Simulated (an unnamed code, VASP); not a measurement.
# PtS2: VASP beside the unnamed code

File INCAR:

```
SYSTEM = PtS2
PREC = Accurate
ENCUT = 520
EDIFF = 1E-7
ISMEAR = -1
SIGMA = 0.05
LREAL = .FALSE.
LASPH = .TRUE.
NELM = 150
ALGO = Normal
ISIF = 2
LWAVE = .FALSE.
LCHARG = .FALSE.
LMAXMIX = 4
LDAU = .TRUE.
LDAUTYPE = 2
LDAUL = 2 -1
LDAUU = 5 0
LDAUJ = 0 0
LDAUPRINT = 1
GGA = PE
NBANDS = 18
```

KPOINTS

```
Automatic mesh
0
G
  9 9 5
  0 0 0
```

File POSCAR:

```
PtS2
1.0
    3.5432000000      0.0000000000      0.0000000000
   -1.7716000000      3.0685012107      0.0000000000
    0.0000000000      0.0000000000      5.0388000000
Pt S
1 2
Direct
    0.0000000000      0.0000000000      0.0000000000
    0.6666666667      0.3333333333      0.7730000000
    0.3333333333      0.6666666667      0.2270000000
```

File input.yaml:

```yaml
crystal:
  lattice:
    - [3.5432, 0.0, 0.0]
    - [-1.7716, 3.0685012107, 0.0]
    - [0.0, 0.0, 5.0388]
  atoms:
    - { symbol: Pt, position: [0.0, 0.0, 0.0] }
    - { symbol: S, position: [0.6666666667, 0.3333333333, 0.773] }
    - { symbol: S, position: [0.3333333333, 0.6666666667, 0.227] }
hamiltonian:
  xc: pbe
  pseudopotentials: { kind: paw }
  hubbard: { sites: [{ species: Pt, l: d, u_eff: 5.0 }] }
kpoints:
  mp_grid: { grid: [9, 9, 5] }
  band_path:
    path:
      - [[0.0, 0.0, 0.0], [0.5, 0.0, 0.0], [0.3333333333, 0.3333333333, 0.0], [0.0, 0.0, 0.0], [0.0, 0.0, 0.5], [0.5, 0.0, 0.5], [0.3333333333, 0.3333333333, 0.5], [0.0, 0.0, 0.5]]
      - [[0.5, 0.0, 0.5], [0.5, 0.0, 0.0]]
      - [[0.3333333333, 0.3333333333, 0.0], [0.3333333333, 0.3333333333, 0.5]]
    npoints: 14
scf:
  occupations: { method: fermi_dirac, width: 0.05 }
  n_extra_bands: 7
output:
  forces: true
  stress: true
  eigenvalues: true
  fatbands: false
```

Alike in both runs: functional PBE; k mesh 9 × 9 × 5; occupations fermi-dirac, width 0.05 eV; no spin polarisation; Hubbard terms Pt d U = 5.0 eV.

|  | VASP | unnamed code |
| --- | --- | --- |
| version | VASP 6.6.1 | unnamed code |
| potentials or method | VASP PAW PBE potentials, release 64 (Pt, S) | unnamed-code PAW |
| plane-wave cutoff (eV) | 520 | 420 |
| valence electrons in the cell | 22 | 30 |
| task | single point | band structure |

The unnamed code gave:

```
gap on the k mesh at the Fermi level (eV)                     : 0.92
least direct gap on the mesh (eV)                             : 1.03
pressure (GPa)                                                : 12.3
traceless stress, the component that is largest in VASP (GPa) : -1.13
rms of the force components (eV/Å)                            : 0.653
```

**Question.** What did VASP give for the same quantities?

**Answer.** gap on the k mesh at the Fermi level (eV): 0.88; least direct gap on the mesh (eV): 1.02; pressure (GPa): 6.8; traceless stress, the component that is largest in VASP (GPa): 1.03; rms of the force components (eV/Å): 0.412.

The programs project onto different local orbitals, so the same U acts differently, and such runs can settle in different states. Atom by atom the forces differ by 0.241 eV/Å (rms over components). VASP's potentials hold 22 valence electrons a cell and the unnamed code's 30, so a difference there can come from the potentials and not from the codes.

Spin-orbit coupling is off throughout.

How long it took:

|  | VASP | unnamed code |
| --- | --- | --- |
| wall time | not given | 4.8 s |
| run on | 1 core | 2 threads |
| processor | Intel Xeon 6975P-C (Granite Rapids) | Arm Neoverse V1 |
| launch command | `mpirun -np 1 vasp_std > vasp.out` | `dft run input.yaml --threads 2 --pin off --max-ram 5632MiB --backend cpu --events-out ev --progress --plain --runs-dir out` |

Each time is that of a single run on a shared host, so it is rough. A run may also have computed things that aren't shown. The unnamed code was a development build.
